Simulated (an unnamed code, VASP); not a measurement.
# Li3SCl in VASP and in the unnamed code

File POSCAR:

```
Li3SCl
1.0
    4.5789803827      0.0000000000      0.0000000000
    0.0000000000      4.5789803827      0.0000000000
    0.0000000000      0.0000000000      4.5789803827
Cl S Li
1 1 3
Direct
    0.0000000000      0.0000000000      0.0000000000
    0.5000000000      0.5000000000      0.5000000000
    0.5000000000      0.5000000000      0.0000000000
    0.5000000000      0.0000000000      0.5000000000
    0.0000000000      0.5000000000      0.5000000000
```

The input INCAR.step1:

```
PREC = Accurate
ENCUT = 520
EDIFF = 1E-5
ISMEAR = 0
SIGMA = 0.01
LREAL = False
LASPH = True
NELM = 80
ALGO = Normal
ISIF = 2
LWAVE = True
GGA = PE
NBANDS = 19
```

The input INCAR.step2:

```
PREC = Accurate
ENCUT = 520
EDIFF = 1E-6
ISMEAR = 0
SIGMA = 0.01
LREAL = False
LASPH = True
NELM = 80
ALGO = Normal
ISIF = 2
LWAVE = False
LCHARG = True
GGA = PE
LHFCALC = True
AEXX = 0.75
HFSCREEN = 0.2078
PRECFOCK = Fast
LELF = True
LVHAR = True
ISTART = 1
NBANDS = 19
```

Contents of KPOINTS:

```
Automatic mesh
0
Gamma
  4 4 4
```

Input for the unnamed code:

```yaml
crystal:
  lattice:
    - [4.5789803827, 0.0, 0.0]
    - [0.0, 4.5789803827, 0.0]
    - [0.0, 0.0, 4.5789803827]
  atoms:
    - { symbol: Cl, position: [0.0, 0.0, 0.0] }
    - { symbol: S, position: [0.5, 0.5, 0.5] }
    - { symbol: Li, position: [0.5, 0.5, 0.0] }
    - { symbol: Li, position: [0.5, 0.0, 0.5] }
    - { symbol: Li, position: [0.0, 0.5, 0.5] }
kpoints:
  mp_grid: { grid: [4, 4, 4] }
hamiltonian:
  xc:
    exchange: pbe
    correlation: pbe
    exx: { coeff: 0.75, omega: 0.2078 }
scf:
  occupations: { method: fixed }
  n_extra_bands: 5
output:
  forces: true
  stress: true
  eigenvalues: true
```

Alike in both runs: task single point; functional PBE-based screened hybrid with 75 % exact exchange with a share of 0.75 of exact exchange and HFSCREEN = 0.2078; k mesh 4 × 4 × 4; no spin polarisation.

```csv
,VASP,unnamed code
version,VASP 6.6.1,unnamed code
potentials or method,"VASP PAW PBE potentials, release 64 (Cl, S, Li_sv)",plane waves
plane-wave cutoff (eV),520,420
occupations,"gaussian, width 0.01 eV",fixed
valence electrons in the cell,22,22
```

```csv
,VASP,unnamed code,unnamed code less VASP
gap on the k mesh at the Fermi level (eV),7.61,7.61,0.000
```

VASP's potentials were made for PBE, not for PBE-based screened hybrid with 75 % exact exchange. The unnamed code's warnings: stress exchange threshold loose, stress scf threshold loose.

Noted on VASP's run: the cutoff is under 1.25 times that of the potentials, so the pressure is a little rough.

Cost of the runs:

|  | VASP | unnamed code |
| --- | --- | --- |
| wall time | not given | 20 s |
| run on | 1 core | 4 threads |
| processor | Intel Xeon 8481C | Arm Neoverse N1 |
| launch command | `mpirun -np 1 vasp_std > vasp.out` | `dft run input.yaml --threads 4 --pin off --max-ram 4608MiB --backend cpu --events-out ev --progress --plain --runs-dir out` |

Each time is that of a single run on a host shared with other jobs, which can slow it. A run may also have computed things that aren't shown. The unnamed code was a development build. These times show the scale of the cost.
